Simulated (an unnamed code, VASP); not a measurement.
**BeTe: VASP beside the unnamed code**

The input POSCAR:

```
BeTe
1.0
    0.0000000000      2.8023799439      2.8023799439
    2.8023799439      0.0000000000      2.8023799439
    2.8023799439      2.8023799439      0.0000000000
Be Te
1 1
Direct
    0.0000000000      0.0000000000      0.0000000000
    0.2500000000      0.2500000000      0.2500000000
```

Contents of INCAR.step1:

```
ALGO     = Normal         # electronic algorithm
EDIFF    = 1E-5           # SCF threshold, eV
ENCUT    = 520            # plane-wave cutoff, eV
GGA      = PE             # functional
GGA_COMPAT= False        
ISIF     = 2              # what is computed and relaxed
ISMEAR   = 0              # smearing method
LASPH    = True           # aspherical terms in the spheres
LCHARG   = False          # write CHGCAR
LREAL    = False          # projectors in reciprocal space
LWAVE    = True           # write WAVECAR
NBANDS   = 11             # bands
NELM     = 120            # most SCF steps
PREC     = Accurate       # precision mode
SIGMA    = 0.01           # smearing width, eV
```

INCAR.step2

```
AEXX     = 1.0            # exact-exchange fraction
AGGAC    = 0.0          
ALDAC    = 0.0          
ALGO     = Normal         # electronic algorithm
EDIFF    = 1E-6           # SCF threshold, eV
ENCUT    = 520            # plane-wave cutoff, eV
GGA      = PE             # functional
GGA_COMPAT= False        
ISIF     = 2              # what is computed and relaxed
ISMEAR   = 0              # smearing method
ISTART   = 1            
LASPH    = True           # aspherical terms in the spheres
LCHARG   = False          # write CHGCAR
LHFCALC  = True           # exact exchange
LREAL    = False          # projectors in reciprocal space
LWAVE    = False          # write WAVECAR
NBANDS   = 11             # bands
NELM     = 120            # most SCF steps
PREC     = Accurate       # precision mode
PRECFOCK = Normal       
SIGMA    = 0.01           # smearing width, eV
```

Contents of KPOINTS:

```
k-points
0
Gamma
  6 6 6
```

Input for the unnamed code:

```yaml
crystal:
  lattice:
    - [0.0, 2.8023799439, 2.8023799439]
    - [2.8023799439, 0.0, 2.8023799439]
    - [2.8023799439, 2.8023799439, 0.0]
  atoms:
    - { symbol: Be, position: [0.0, 0.0, 0.0] }
    - { symbol: Te, position: [0.25, 0.25, 0.25] }
basis:
  ecutwfc: 420
kpoints:
  mp_grid: { grid: [6, 6, 6] }
  band_path:
    path:
      - [0.0, 0.0, 0.0]
      - [-0.5, -0.5, 0.0]
      - [-0.375, -0.375, 0.25]
      - [-0.375, 0.0, 0.375]
      - [0.0, 0.0, 0.5]
      - [-0.5, -0.25, 0.25]
    npoints: 1
hamiltonian:
  xc: hf
scf:
  occupations: { method: fixed }
  n_extra_bands: 4
output:
  forces: true
  stress: true
  eigenvalues: true
```

Alike in both runs: task single point; functional HF; k mesh 6 × 6 × 6; no spin polarisation.

```csv
,VASP,unnamed code
version,VASP 6.6.1,unnamed code
potentials or method,"VASP PAW PBE potentials, release 64 (Be, Te)","scalar-relativistic, plane waves, PAW"
plane-wave cutoff (eV),520,420
occupations,"gaussian, width 0.01 eV",fixed
valence electrons in the cell,8,18
```

|  | VASP | unnamed code | unnamed code less VASP |
| --- | --- | --- | --- |
| gap on the k mesh at the Fermi level (eV) | 7.99 | 7.91 | -0.075 |
| least direct gap on the mesh (eV) | 8.87 | 10.16 | +1.292 |
| pressure (GPa) | 2.9 | 6.0 | +3.05 |

VASP's potentials were made for PBE, not for HF. One of these differences is far larger than is usual between the two programs; its cause wasn't traced. VASP's potentials hold 8 valence electrons a cell and the unnamed code's 18, so a difference there can come from the potentials and not from the codes. The unnamed code's warnings: stress exchange threshold loose, stress scf threshold loose.

Neither program's run includes spin-orbit coupling.

Cost of the runs:

|  | VASP | unnamed code |
| --- | --- | --- |
| wall time | not given | 95 s |
| run on | 1 core | 1 thread |
| processor | virtual AMD Turin | Intel Xeon at 2.3 GHz |
| launch command | `mpirun -np 1 vasp_std > vasp.out` | `dft run input.yaml --threads 1 --pin off --max-ram 3072MiB --backend cpu --events-out ev --progress --plain --runs-dir out` |

Each time is that of a single run on a host shared with other jobs, which can slow it. A run may also have computed things that aren't shown. The unnamed code was a development build.
